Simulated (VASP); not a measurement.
Sn2Ge3: single point with PBE

Sn2Ge3:

```
Sn Ge
1.0
     4.08559    0.00000    0.00000
    -2.04280    3.53823    0.00000
     0.00000    0.00000   17.21697
Sn Ge
4 6
Cartesian
  0.0000 2.3588 6.0099
  2.0428 1.1794 11.2070
  2.0428 1.1794 14.6184
  0.0000 2.3588 2.5986
  0.0000 2.3588 9.2303
  2.0428 1.1794 7.9867
  2.0428 1.1794 0.6218
  0.0000 2.3588 16.5952
  0.0000 2.3588 12.9127
  2.0428 1.1794 4.3042
```

The cell was generated, and may not be a known phase.

```
Program                : VASP 6.6.1
Task                   : single point
Functional             : PBE
Potentials or basis    : VASP PAW PBE potentials, release 64 (Sn_d, Ge_d)
Cutoff                 : 500 eV
k mesh                 : 5 × 5 × 1
Occupations            : gaussian, width 0.2 eV
Spin                   : no spin polarisation
Dipole correction      : no
Further INCAR settings : ALGO = Normal; EDIFF = 1e-06; NBANDS = 81
```

```yaml
Pressure: 0.0 GPa
Largest_force: 0.031 eV/Å
Band_gap_on_the_k_mesh: zero (bands 70 and 71 overlap by 1.11 eV)
```

Forces on the atoms (eV/Å):
```
Sn   0.000  0.000  0.025
Sn   0.000  0.000 -0.025
Sn   0.000  0.000  0.025
Sn   0.000  0.000 -0.025
Ge   0.000  0.000  0.031
Ge   0.000  0.000 -0.031
Ge   0.000  0.000  0.031
Ge   0.000  0.000 -0.031
Ge   0.000  0.000  0.000
Ge   0.000  0.000  0.000
```

Stress tensor (GPa, compression positive):
```
 0.10  0.00  0.00
 0.00  0.10  0.00
 0.00  0.00 -0.13
```

Levels at points of the mesh, in eV from the Fermi level:
```tsv
k point	band 67	band 68	band 69	band 70	band 71	band 72	band 73	band 74	band 75	band 76
(0.00, 0.00, 0.00)	0.08	0.51	0.51	0.59	0.62	0.62	1.96	2.24	2.24	2.82
```

Wall time 2.9 min on 1 thread of Intel(R) Xeon(R) Processor (Emerald Rapids) (shared host), peak memory 0.36 GiB.

Caveat: the k points lie up to 0.36 Å⁻¹ apart, too coarse for converged energies and pressures of a metal; spin-orbit coupling is left out, which moves the levels of the heavy elements.
